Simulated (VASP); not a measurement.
# Be4SeS3 (P-4m2) in VASP: a series of runs

Be4SeS3 is run at these levels: PBEsol, HSE06; tasks: single point.

All numbers are computed with VASP 6.6.1; they aren't measurements. Logs are shortened: lines on timing, memory, paths and dates and some standing lists are left out, and cuts for length are marked.

### 1 The cell of the first run

Symmetry: P-4m2, No. 115, tetragonal system. The conventional cell has a = 3.421 Å, b = 3.421 Å, c = 9.932 Å, α = 90.00°, β = 90.00°, γ = 90.00°. Be (site symmetry 2mm) has 2 S at 2.09 Å and 2 Se at 2.18 Å within 2.8 Å. Be (site symmetry 2mm) has 4 S at 2.09 to 2.10 Å within 2.8 Å. Within 2.8 Å of S (site symmetry 2mm) lie 4 Be at 2.09 to 2.10 Å. S (site symmetry -4m2) has 4 Be at 2.09 Å within 2.8 Å. Within 2.9 Å of Se (site symmetry -4m2) lie 4 Be at 2.18 Å.

### 2 Single point, PBEsol

File INCAR:

```
SYSTEM = Be4SeS3
PREC = Accurate
ENCUT = 520
EDIFF = 1E-6
ISMEAR = -1
SIGMA = 0.05
LREAL = .False.
LASPH = .True.
NELM = 120
ALGO = Normal
ISIF = 2
LWAVE = .False.
LCHARG = .False.
GGA = PS
NBANDS = 26
GGA_COMPAT = .False.
```

File KPOINTS:

```
regular mesh
0
Gamma
  6 6 2
  0 0 0
```

File POSCAR:

```
Be4SeS3
1.0
    2.4189980000      2.4189980000      0.0000000000
   -2.4189980000      2.4189980000      0.0000000000
    0.0000000000      0.0000000000      9.9324706077
Be S Se
4 3 1
Direct
    0.0000000000      0.0000000000      0.0006880000
    0.0000000000      0.0000000000      0.4871090000
    0.5000000000      0.5000000000      0.2436730000
    0.5000000000      0.5000000000      0.7300930000
    0.5000000000      0.0000000000      0.1217340000
    0.5000000000      0.0000000000      0.6090480000
    0.0000000000      0.5000000000      0.3653910000
    0.0000000000      0.5000000000      0.8653910000
```

Potentials or basis: VASP PAW PBE potentials, release 64 (Be, S, Se).

Run with:

```sh
$ cat potpaw_PBE.64/Be/POTCAR potpaw_PBE.64/S/POTCAR potpaw_PBE.64/Se/POTCAR > POTCAR
$ mpirun -np 1 vasp_std > vasp.out
```

OUTCAR:

```text
SYSTEM = Be4SeS3
   PREC = Accurate
   ENCUT = 520
   EDIFF = 1E-6
   ISMEAR = -1
   LREAL = .False.
   LASPH = .True.
   NELM = 120
   ISIF = 2
   GGA = PS

 ion  position               nearest neighbor table
   1  0.000  0.000  0.001-   5 2.09   5 2.09   8 2.18   8 2.18
   2  0.000  0.000  0.487-   7 2.09   7 2.09   6 2.10   6 2.10
   3  0.500  0.500  0.244-   7 2.09   7 2.09   5 2.10   5 2.10
   4  0.500  0.500  0.730-   6 2.09   6 2.09   8 2.18   8 2.18
   5  0.500  0.000  0.122-   1 2.09   1 2.09   3 2.10   3 2.10
   6  0.500  0.000  0.609-   4 2.09   4 2.09   2 2.10   2 2.10
   7  0.000  0.500  0.365-   2 2.09   2 2.09   3 2.09   3 2.09
   8  0.000  0.500  0.865-   1 2.18   1 2.18   4 2.18   4 2.18

  LATTYP: Found a simple tetragonal cell.
 ALAT       =     3.4209797790
 C/A-ratio  =     2.9033993913

  Lattice vectors:

 A1 = (   2.4189980000,   2.4189980000,   0.0000000000)
 A2 = (  -2.4189980000,   2.4189980000,   0.0000000000)
 A3 = (   0.0000000000,   0.0000000000,   9.9324706077)

Analysis of symmetry for initial positions (statically):
=====================================================================
 Subroutine PRICEL returns:
 Original cell was already a primitive cell.

 Routine SETGRP: Setting up the symmetry group for a
 simple tetragonal supercell.

 Subroutine GETGRP returns: Found  8 space group operations
 (whereof  4 operations were pure point group operations)
 out of a pool of 16 trial point group operations.

The static configuration has the point symmetry C_2v.
 The point group associated with its full space group is D_2d.

Analysis of symmetry for dynamics (positions and initial velocities):
=====================================================================
 Subroutine PRICEL returns:
 Original cell was already a primitive cell.

 Routine SETGRP: Setting up the symmetry group for a
 simple tetragonal supercell.

 Subroutine GETGRP returns: Found  8 space group operations
 (whereof  4 operations were pure point group operations)
 out of a pool of 16 trial point group operations.

The dynamic configuration has the point symmetry C_2v.
 The point group associated with its full space group is D_2d.

 Subroutine INISYM returns: Found  8 space group operations
 (whereof  4 operations are pure point group operations),
 and found     1 'primitive' translations

----------------------------------------------------------------------------------------

                                     Primitive cell

  volume of cell :     116.2407

  direct lattice vectors                    reciprocal lattice vectors
     2.418998000  2.418998000  0.000000000     0.206697153  0.206697153  0.000000000
    -2.418998000  2.418998000  0.000000000    -0.206697153  0.206697153  0.000000000
     0.000000000  0.000000000  9.932470608     0.000000000  0.000000000  0.100679885

  length of vectors
     3.420979779  3.420979779  9.932470608     0.292313917  0.292313917  0.100679885

  position of ions in fractional coordinates (direct lattice)
     0.000000000  0.000000000  0.000688000
     0.000000000  0.000000000  0.487109000
     0.500000000  0.500000000  0.243673000
     0.500000000  0.500000000  0.730093000
     0.500000000  0.000000000  0.121734000
     0.500000000  0.000000000  0.609048000
     0.000000000  0.500000000  0.365391000
     0.000000000  0.500000000  0.865391000

  ion indices of the primitive-cell ions
   primitive index   ion index
                 1           1
                 2           2
                 3           3
                 4           4
                 5           5
                 6           6
                 7           7
                 8           8

----------------------------------------------------------------------------------------

 KPOINTS: regular mesh

Automatic generation of k-mesh.
 Grid dimensions read from file:
 generate k-points for:    6    6    2

 Generating k-lattice:

  Cartesian coordinates                     Fractional coordinates (reciprocal lattice)
     0.034449526  0.034449526  0.000000000     0.166666667  0.000000000  0.000000000
    -0.034449526  0.034449526  0.000000000     0.000000000  0.166666667  0.000000000
     0.000000000  0.000000000  0.050339943     0.000000000  0.000000000  0.500000000

  Length of vectors
     0.048718986  0.048718986  0.050339943

  Shift w.r.t. Gamma in fractional coordinates (k-lattice)
     0.000000000  0.000000000  0.000000000

 Subroutine IBZKPT returns following result:
 ===========================================

 Found     20 irreducible k-points:

 Following reciprocal coordinates:
            Coordinates               Weight
  0.000000  0.000000  0.000000      1.000000
  0.166667  0.000000  0.000000      4.000000
  0.333333  0.000000  0.000000      4.000000
  0.500000  0.000000  0.000000      2.000000
  0.166667  0.166667  0.000000      4.000000
  0.333333  0.166667  0.000000      8.000000
[... 12 lines left out ...]
[... 36 lines left out ...]
   EFERMI_NEDOS =   21; number of points for ismear=-14 and -15
   IALGO  =     38    algorithm
   IMIX   =      4    mixing-type and parameters
     AMIX     =   0.40;   BMIX     =  1.00
     AMIX_MAG =   1.60;   BMIX_MAG =  1.00
  volume/ion in A,a.u.               =      14.53        98.05
  Fermi-wavevector in a.u.,A,eV,Ry     =   1.064973  2.012508 15.431294  1.134168
  Thomas-Fermi vector in A             =   2.200510
   LORBIT       =      0    0 simple, 1 ext, 2 COOP (PROOUT), +10 PAW based schemes
   GGA     = PS    functional components
   LHFCALC =     F    Hartree Fock is set to
   AEXX    =    0.0000 exact exchange contribution
   IVDW    =     0    specifies the selected vdW correction
   LEPSILON=     F    determine dielectric tensor
   LRPA    =     F    only Hartree local field effects (RPA)
 non-spin polarized calculation
  energy-cutoff  :      520.00
  volume of cell :      116.24
 maximum number of plane-waves:      3165
 NGX is ok and might be reduce to    28

 number of electron      32.0000003 magnetization

 Free energy of the ion-electron system (eV)
  ---------------------------------------------------
  ext. energy  EPLUGINS =         0.00000000
  ---------------------------------------------------
  free energy    TOTEN  =       -41.01693043 eV

  energy without entropy =      -41.01693043  energy(sigma->0) =      -41.01693043

 E-fermi :   5.4208     XC(G=0):  -9.9317

 val. band max:        4.3819968023   @ k =   0.0000   0.0000   0.0000
 cond. band min:       6.7213175356   @ k =   0.5000   0.5000   0.0000
 fundamental gap:      2.3393207333
 Fermi energy:         5.4208161038

 k-point     1 :       0.0000    0.0000    0.0000
  band No.  band energies     occupation
      1      -9.7468      2.00000
      2      -8.8878      2.00000
      3      -8.8707      2.00000
      4      -7.6387      2.00000
      5      -1.1579      2.00000
      6       1.1768      2.00000
[... 18 lines left out ...]
     25      10.5192      0.00000
     26      10.6467      0.00000

 k-point     2 :       0.1667    0.0000    0.0000
  band No.  band energies     occupation
      1      -9.5312      2.00000
      2      -8.7280      2.00000
      3      -8.7001      2.00000
      4      -7.6074      2.00000
      5      -0.9299      2.00000
      6       0.2586      2.00000
[... 18 lines left out ...]
     25      11.3634      0.00000
     26      11.5573      0.00000

 k-point     3 :       0.3333    0.0000    0.0000
  band No.  band energies     occupation
      1      -8.9433      2.00000
      2      -8.3598      2.00000
      3      -8.3046      2.00000
      4      -7.6923      2.00000
      5      -1.2300      2.00000
      6      -1.1390      2.00000
[... 456 lines left out ...]
 k-point    19 :       0.5000    0.3333    0.5000
  band No.  band energies     occupation
      1      -7.7376      2.00000
      2      -7.7321      2.00000
      3      -7.7241      2.00000
      4      -7.5130      2.00000
      5      -0.8450      2.00000
      6      -0.8027      2.00000
[... 18 lines left out ...]
     25      13.3809      0.00000
     26      13.5956      0.00000

 k-point    20 :       0.5000    0.5000    0.5000
  band No.  band energies     occupation
      1      -7.5575      2.00000
      2      -7.5516      2.00000
      3      -7.5453      2.00000
      4      -7.2948      2.00000
      5      -0.8859      2.00000
      6      -0.8859      2.00000
[... 18 lines left out ...]
     25      14.5191      0.00000
     26      14.8227      0.00000

------------------------ aborting loop because EDIFF is reached ----------------------------------------

  FORCE on cell =-STRESS in cart. coord.  units (eV):
  Direction    XX          YY          ZZ          XY          YZ          ZX
  --------------------------------------------------------------------------------------
  -------------------------------------------------------------------------------------
  Total        2.1211536      2.1211536      0.1679349     -0.0000000      0.0000000      0.0000000
  in kB       29.2364340     29.2364340      2.3146920     -0.0000000      0.0000000      0.0000000
  external PRESSURE =      20.2625200 kB  Pullay stress =       0.0000000 kB

 VOLUME and BASIS-vectors are now :
 -----------------------------------------------------------------------------
  energy-cutoff  :      520.00
  volume of cell :      116.24
      direct lattice vectors                 reciprocal lattice vectors
     2.418998000  2.418998000  0.000000000     0.206697153  0.206697153  0.000000000
    -2.418998000  2.418998000  0.000000000    -0.206697153  0.206697153  0.000000000
     0.000000000  0.000000000  9.932470608     0.000000000  0.000000000  0.100679885

 POSITION                                       TOTAL-FORCE (eV/Angst)
 -----------------------------------------------------------------------------------
      0.00000      0.00000      0.00683         0.000000     -0.000000      0.012107
      0.00000      0.00000      4.83820        -0.000000      0.000000     -0.000998
      0.00000      2.41900      2.42027         0.000000     -0.000000      0.000998
      0.00000      2.41900      7.25163        -0.000000     -0.000000     -0.012107
      1.20950      1.20950      1.20912         0.000000      0.000000      0.003953
      1.20950      1.20950      6.04935        -0.000000      0.000000     -0.003953
     -1.20950      1.20950      3.62924        -0.000000     -0.000000     -0.000000
     -1.20950      1.20950      8.59547         0.000000     -0.000000      0.000000
 -----------------------------------------------------------------------------------
    total drift:                                0.000000     -0.000000     -0.000138

  FREE ENERGIE OF THE ION-ELECTRON SYSTEM (eV)
  ---------------------------------------------------
  free  energy   TOTEN  =       -41.0169304268 eV

  energy  without entropy=      -41.0169304267  energy(sigma->0) =      -41.01693043
```

Wall time 54 s (1 thread of Intel Xeon 8481C, shared host); peak memory 0.26 GiB.

Results:

```yaml
Free_energy: -41.0169 eV
Pressure: 2.0 GPa
Largest_force: 0.012 eV/Å
Band_gap_on_the_k_mesh: 2.34 eV (least direct gap 2.66 eV)
```

Forces in eV/Å, atoms in the order of the input:
```
Be   0.000  0.000  0.012
Be   0.000  0.000 -0.001
Be   0.000  0.000  0.001
Be   0.000  0.000 -0.012
S    0.000  0.000  0.004
S    0.000  0.000 -0.004
S    0.000  0.000  0.000
Se   0.000  0.000  0.000
```

Levels at points of the mesh, in eV from the valence-band top:
```
           k point  band 13  band 14  band 15  band 16  band 17  band 18  band 19  band 20
(0.00, 0.00, 0.00)    -1.56    -0.31     0.00     0.00     2.66     3.92     4.07     4.57
(0.50, 0.00, 0.00)    -1.47    -1.46    -1.38    -0.29     4.87     4.91     5.39     5.61
(0.50, 0.50, 0.00)    -3.14    -3.04    -3.04    -2.82     2.34     2.62     4.33     4.33
(0.00, 0.00, 0.50)    -1.02    -1.02    -0.34    -0.34     2.96     3.25     4.64     4.74
(0.50, 0.00, 0.50)    -1.51    -1.50    -1.49    -0.29     5.35     5.42     5.46     5.88
(0.50, 0.50, 0.50)    -3.43    -3.43    -3.42    -3.08     3.50     3.70     3.77     3.87
```

Caveat: the PAW data sets were made with another functional, which shifts forces and pressure a little.

### 3 Single point, PBEsol

File INCAR:

```
SYSTEM = Be4SeS3
  PREC = Accurate
  ENCUT = 520
  EDIFF = 1E-6
  ISMEAR = -1
  SIGMA = 0.05
  LREAL = .False.
  LASPH = .True.
  NELM = 120
  ALGO = Normal
  ISIF = 2
  LWAVE = .False.
  LCHARG = .True.
  GGA = PS
  LELF = .True.
  LVHAR = .True.
  NBANDS = 26
  GGA_COMPAT = .False.
```

KPOINTS is that of step 2.

File POSCAR:

```
Be4SeS3
1.0
    2.4189980000      2.4189980000      0.0000000000
   -2.4189980000      2.4189980000      0.0000000000
    0.0000000000      0.0000000000      9.9304650000
Be S Se
4 3 1
Direct
    0.0000000000      0.0000000000      0.0000000000
    0.0000000000      0.0000000000      0.4871870000
    0.5000000000      0.5000000000      0.2435940000
    0.5000000000      0.5000000000      0.7307810000
    0.5000000000      0.0000000000      0.1217970000
    0.5000000000      0.0000000000      0.6089840000
    0.0000000000      0.5000000000      0.3653910000
    0.0000000000      0.5000000000      0.8653910000
```

Potentials or basis: VASP PAW PBE potentials, release 64 (Be, S, Se).

Run with:

```sh
$ cat potpaw_PBE.64/Be/POTCAR potpaw_PBE.64/S/POTCAR potpaw_PBE.64/Se/POTCAR > POTCAR
$ mpirun -np 1 vasp_std > vasp.out
```

Run time: 57 s. Hardware: 1 thread of Intel Xeon 8481C, shared host; peak memory 0.26 GiB.

Results (log left out):

```
Free energy            : -41.0160 eV
Pressure               : 2.1 GPa
Largest force          : 0.111 eV/Å
Band gap on the k mesh : 2.38 eV (least direct gap 2.68 eV)
```

Forces on the atoms (eV/Å):
```
Be   0.000  0.000  0.111
Be   0.000  0.000 -0.010
Be   0.000  0.000  0.010
Be   0.000  0.000 -0.111
S    0.000  0.000 -0.048
S    0.000  0.000  0.048
S    0.000  0.000  0.000
Se   0.000  0.000  0.000
```

Stress tensor (GPa, compression positive):
```
2.94 0.00 0.00
0.00 2.94 0.00
0.00 0.00 0.29
```

Levels at points of the mesh, in eV from the valence-band top:
```csv
k point,band 12,band 13,band 14,band 15,band 16,band 17,band 18,band 19,band 20,band 21
"(0.00, 0.00, 0.00)",-1.55,-1.55,-0.29,0.00,0.00,2.68,3.94,4.09,4.59,5.26
"(0.50, 0.00, 0.00)",-1.47,-1.44,-1.43,-1.36,-0.31,4.89,4.94,5.42,5.64,5.91
"(0.50, 0.50, 0.00)",-3.68,-3.12,-3.03,-3.03,-2.82,2.38,2.62,4.35,4.35,5.86
"(0.00, 0.00, 0.50)",-1.25,-0.98,-0.98,-0.36,-0.36,2.98,3.26,4.68,4.76,4.85
"(0.50, 0.00, 0.50)",-2.19,-1.48,-1.47,-1.46,-0.32,5.38,5.44,5.49,5.90,5.98
"(0.50, 0.50, 0.50)",-3.49,-3.43,-3.43,-3.40,-3.09,3.55,3.73,3.80,3.85,5.31
```

Caveat: the PAW data sets were made with another functional, which shifts forces and pressure a little. A k mesh can miss the band edges.

### 4 Single point, HSE06

File POSCAR:

```
Be4SeS3
1.0
    2.4189980000      2.4189980000      0.0000000000
   -2.4189980000      2.4189980000      0.0000000000
    0.0000000000      0.0000000000      9.9324710000
Be S Se
4 3 1
Direct
    0.0000000000      0.0000000000      0.0006880000
    0.0000000000      0.0000000000      0.4871090000
    0.5000000000      0.5000000000      0.2436730000
    0.5000000000      0.5000000000      0.7300930000
    0.5000000000      0.0000000000      0.1217340000
    0.5000000000      0.0000000000      0.6090480000
    0.0000000000      0.5000000000      0.3653910000
    0.0000000000      0.5000000000      0.8653910000
```

File INCAR.step1:

```
SYSTEM = Be4SeS3
PREC = Accurate
ENCUT = 520
EDIFF = 1E-5
ISMEAR = -1
SIGMA = 0.05
LREAL = .FALSE.
LASPH = .TRUE.
NELM = 120
ALGO = Normal
ISIF = 2
LWAVE = .TRUE.
LCHARG = .FALSE.
GGA = PE
NBANDS = 26
GGA_COMPAT = .FALSE.
```

File INCAR.step2:

```
SYSTEM = Be4SeS3
PREC = Accurate
ENCUT = 520
EDIFF = 1E-6
ISMEAR = -1
SIGMA = 0.05
LREAL = .FALSE.
LASPH = .TRUE.
NELM = 120
ALGO = Normal
ISIF = 2
LWAVE = .FALSE.
LCHARG = .FALSE.
GGA = PE
LHFCALC = .TRUE.
HFSCREEN = 0.2079
PRECFOCK = Normal
ISTART = 1
NBANDS = 26
GGA_COMPAT = .FALSE.
```

File KPOINTS:

```
Automatic mesh
0
G
  4 4 1
  0 0 0
```

Run with:

```sh
$ cat potpaw_PBE.64/Be/POTCAR potpaw_PBE.64/S/POTCAR potpaw_PBE.64/Se/POTCAR > POTCAR
$ cp INCAR.step1 INCAR
$ mpirun -np 1 vasp_std > vasp.out
$ cp INCAR.step2 INCAR
$ mpirun -np 1 vasp_std > vasp.out
```

Run time: 7.3 min. Hardware: 1 thread of Intel Xeon 8481C, shared host; peak memory 0.37 GiB.

Results (log left out):

```yaml
Free_energy: -44.0868 eV
Pressure: 2.9 GPa
Largest_force: 0.028 eV/Å
Band_gap_on_the_k_mesh: 3.41 eV (least direct gap 3.75 eV)
```

Forces on the atoms (eV/Å):
```
Be   0.000  0.000 -0.028
Be   0.000  0.000 -0.002
Be   0.000  0.000  0.002
Be   0.000  0.000  0.028
S    0.000  0.000  0.006
S    0.000  0.000 -0.006
S    0.000  0.000  0.000
Se   0.000  0.000  0.000
```

Stress tensor (GPa, compression positive):
```
4.17 0.00 0.00
0.00 4.17 0.00
0.00 0.00 0.27
```

Levels at points of the mesh, in eV from the valence-band top:
```
           k point  band 14  band 15  band 16  band 17  band 18  band 19
(0.00, 0.00, 0.00)    -0.33     0.00     0.00     3.75     5.05     5.21
(0.50, 0.00, 0.00)    -1.58    -1.47    -0.28     6.04     6.10     6.60
(0.50, 0.50, 0.00)    -3.27    -3.27    -2.99     3.41     3.69     5.42
```

Caveat: the k points lie up to 0.63 Å⁻¹ apart; the PAW data sets were made with another functional, which shifts forces and pressure a little.

### 5 The runs side by side

```tsv
level	cell	k mesh	grid for exact exchange (PRECFOCK)	share of exact exchange	screening parameter	gap on the mesh (eV)	pressure (GPa)	largest force (eV/Å)
PBEsol	a = 3.421, b = 3.421, c = 9.932 Å, 8 atoms, atomic positions A	6 × 6 × 2	-	-	-	2.34	2.0	0.01
PBEsol	a = 3.421, b = 3.421, c = 9.930 Å, 8 atoms, atomic positions B	6 × 6 × 2	-	-	-	2.38	2.1	0.11
HSE06	a = 3.421, b = 3.421, c = 9.932 Å, 8 atoms, atomic positions A	4 × 4 × 1	Normal	0.25	0.2079 1/Å	3.41	2.9	0.03
```

Alike in all rows: task single point; potentials or basis VASP PAW PBE potentials, release 64 (Be, S, Se); no spin polarisation; cutoff (eV) 520; smearing fermi-dirac 0.05 eV.

Caveats: some runs use coarse meshes; the PAW data sets were made with another functional, which shifts forces and pressure a little.

Total energies depend on the potentials used, so only differences within one code and one set of settings carry meaning.
